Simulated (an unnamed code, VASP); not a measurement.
## Two plane-wave programs on MnSn3

```
CELL_PARAMETERS angstrom
0.00000 3.66844 3.66844
3.66844 0.00000 3.66844
3.66844 3.66844 0.00000
ATOMIC_POSITIONS crystal
Sn 0.25000 0.25000 0.25000
Sn 0.75000 0.75000 0.75000
Sn 0.50000 0.50000 0.50000
Mn 0.00000 0.00000 0.00000
```

Alike in both runs: task single point; functional PBE; k mesh 10 × 10 × 10; occupations gaussian, width 0.1 eV; collinear spin.

```csv
,VASP,unnamed code
version,VASP 6.6.1,unnamed code
potentials or method,"VASP PAW PBE potentials, release 64 (Sn_d, Mn_pv)","scalar-relativistic, plane waves, PAW"
plane-wave cutoff (eV),520,420
valence electrons in the cell,55,57
```

|  | VASP | unnamed code | unnamed code less VASP |
| --- | --- | --- | --- |
| gap on the k mesh at the Fermi level (eV) | none | none | - |
| pressure (GPa) | -0.1 | 0.0 | +0.06 |
| net moment per atom (μB) | 0.99 | 0.99 | +0.001 |
| size of the moment on the site where the two differ most (μB) | 3.96 | 4.13 | +0.171 |

Site moments also hang on the region over which each program counts them. A gap of «none» marks a metal or a gap that the smearing closes. With one functional, cell and mesh, what is left measures potentials, basis and numerics. VASP's potentials hold 55 valence electrons a cell and the unnamed code's 57, so a difference there can come from the potentials and not from the codes.

Run times:

- unnamed code: 29 s of wall time on 1 thread of an Arm Neoverse V1, started by `dft run input.yaml --threads 1 --pin off --max-ram 2560MiB --backend cpu --events-out ev --progress --plain --runs-dir out`.

Each time is that of a single run on a host shared with other jobs, which can slow it. A run may also have computed things that aren't shown. The unnamed code was a development build.
